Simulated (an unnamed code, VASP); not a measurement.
# ZrS2: VASP beside the unnamed code

The input INCAR:

```
  ALGO = Normal
  EDIFF = 1E-6
  ENCUT = 500
  GGA = PS
  GGA_COMPAT = F
  ISIF = 2
  ISMEAR = 0
  IVDW = 12
  LASPH = T
  LCHARG = F
  LREAL = F
  LWAVE = F
  NBANDS = 60
  NELM = 120
  PREC = Accurate
  SIGMA = 0.03
```

Contents of KPOINTS:

```
k-points
0
Gamma
  9 6 3
```

POSCAR

```
ZrS2
1.0
    1.7887440660     -3.0981956040      0.0000000000
    0.0000000000      0.0000000000     -5.5431892928
   11.3287124178      5.1636593401     -0.9238648821
Zr S
4 8
Direct
   -0.2916666667     -0.1458333333      0.8750000000
    0.4583333333     -0.0208333333      0.1250000000
   -0.1250000000     -0.0625000000      0.3750000000
    0.2916666667     -0.1041666667      0.6250000000
    0.1805555556      0.5756521806      0.9583333333
   -0.0694444444      0.7006521806      0.2083333333
    0.3472222222      0.6589855139      0.4583333333
   -0.2361111111      0.6173188472      0.7083333333
   -0.0138888889      0.2576811528      0.0416666667
    0.4027777778      0.2160144861      0.2916666667
   -0.1805555556      0.1743478194      0.5416666667
    0.2361111111      0.1326811528      0.7916666667
```

Input for the unnamed code:

```yaml
crystal:
  lattice:
    - [1.788744066, -3.098195604, 0.0]
    - [0.0, 0.0, -5.5431892928]
    - [11.3287124178, 5.1636593401, -0.9238648821]
  atoms:
    - { symbol: Zr, position: [-0.2916666667, -0.1458333333, 0.875] }
    - { symbol: Zr, position: [0.4583333333, -0.0208333333, 0.125] }
    - { symbol: Zr, position: [-0.125, -0.0625, 0.375] }
    - { symbol: Zr, position: [0.2916666667, -0.1041666667, 0.625] }
    - { symbol: S, position: [0.1805555556, 0.5756521806, 0.9583333333] }
    - { symbol: S, position: [-0.0694444444, 0.7006521806, 0.2083333333] }
    - { symbol: S, position: [0.3472222222, 0.6589855139, 0.4583333333] }
    - { symbol: S, position: [-0.2361111111, 0.6173188472, 0.7083333333] }
    - { symbol: S, position: [-0.0138888889, 0.2576811528, 0.0416666667] }
    - { symbol: S, position: [0.4027777778, 0.2160144861, 0.2916666667] }
    - { symbol: S, position: [-0.1805555556, 0.1743478194, 0.5416666667] }
    - { symbol: S, position: [0.2361111111, 0.1326811528, 0.7916666667] }
basis:
  ecutwfc: 420
kpoints:
  mp_grid: { grid: [9, 6, 3] }
hamiltonian:
  xc: pbesol
  pseudopotentials: { kind: paw }
  dispersion: d3bj
scf:
  occupations: { method: gaussian, width: 0.03 }
output:
  forces: true
  stress: true
  eigenvalues: true
```

Alike in both runs: task single point; functional PBEsol; dispersion D3(BJ); k mesh 9 × 6 × 3; occupations gaussian, width 0.03 eV; no spin polarisation.

|  | VASP | unnamed code |
| --- | --- | --- |
| version | VASP 6.6.1 | unnamed code |
| potentials or method | VASP PAW PBE potentials, release 64 (Zr_sv, S), cutoff 500 eV | scalar-relativistic, plane waves, PAW |
| valence electrons in the cell | 96 | 96 |

|  | VASP | unnamed code | unnamed code less VASP |
| --- | --- | --- | --- |
| gap on the k mesh at the Fermi level (eV) | none | none | - |
| pressure (GPa) | -0.6 | -0.6 | -0.04 |
| traceless stress, the component that is largest in VASP (GPa) | 2.90 | 2.90 | +0.007 |
| rms of the force components (eV/Å) | 0.740 | 0.760 | +0.0195 |

VASP's potentials were made for PBE, not for PBEsol. Atom by atom the forces differ by 0.025 eV/Å (rms over components). A gap of «none» marks a metal or a gap that the smearing closes.

How long it took:

|  | VASP | unnamed code |
| --- | --- | --- |
| wall time | not given | 62 s |
| run on | 1 core | 2 threads |
| processor | Intel Xeon 8259CL | Arm Neoverse N1 |
| launch command | `mpirun -np 1 vasp_std > vasp.out` | `dft run input.yaml --threads 2 --pin off --max-ram 4096MiB --backend cpu --events-out ev --progress --plain --runs-dir out` |

Each time is that of a single run on a shared host, so it is rough. A time includes anything else that the run computed. The unnamed code was a development build. These times show the scale of the cost.
